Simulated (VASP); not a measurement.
Write the native input for VASP 6.6.1 that does the following.

```yaml
Task: single point
Functional: PBE
Potentials_or_basis: VASP PAW PBE potentials, release 64 (Li_sv, Sc_sv)
Cutoff: 520 eV
k_mesh: 11 × 11 × 11
Occupations: fermi-dirac, width 0.05 eV
Spin: no spin polarisation
Dipole_correction: no
Further_INCAR_settings: ALGO = Normal; EDIFF = 1e-07; NBANDS = 14
```

The structure of LiSc (CsCl type) lies in POSCAR:

```
LiSc
1.0
    3.4865174366      0.0000000000      0.0000000000
    0.0000000000      3.4865174366      0.0000000000
    0.0000000000      0.0000000000      3.4865174366
Li Sc
1 1
Direct
    0.0000000000      0.0000000000      0.0000000000
    0.5000000000      0.5000000000      0.5000000000
```

One way to write it, as run:

INCAR

```
SYSTEM = LiSc
  PREC = Accurate
  ENCUT = 520
  EDIFF = 1E-7
  ISMEAR = -1
  SIGMA = 0.05
  LREAL = .FALSE.
  LASPH = .TRUE.
  NELM = 80
  ALGO = Normal
  ISIF = 2
  LWAVE = .FALSE.
  LCHARG = .TRUE.
  GGA = PE
  LELF = .TRUE.
  LVHAR = .TRUE.
  NBANDS = 14
```

KPOINTS

```
Automatic mesh
0
G
  11 11 11
  0 0 0
```

Potentials or basis: VASP PAW PBE potentials, release 64 (Li_sv, Sc_sv).

Launch:

```bash
$ cat potpaw_PBE.64/Li_sv/POTCAR potpaw_PBE.64/Sc_sv/POTCAR > POTCAR
$ mpirun -np 1 vasp_std > vasp.out
```

It gave:

The band gap on the k mesh is zero (bands 7 and 8 overlap by 0.86 eV).

Wall time 20 s on 1 thread of Intel(R) Xeon(R) Platinum 8488C (Sapphire Rapids), with other jobs on the host, peak memory 0.17 GiB.
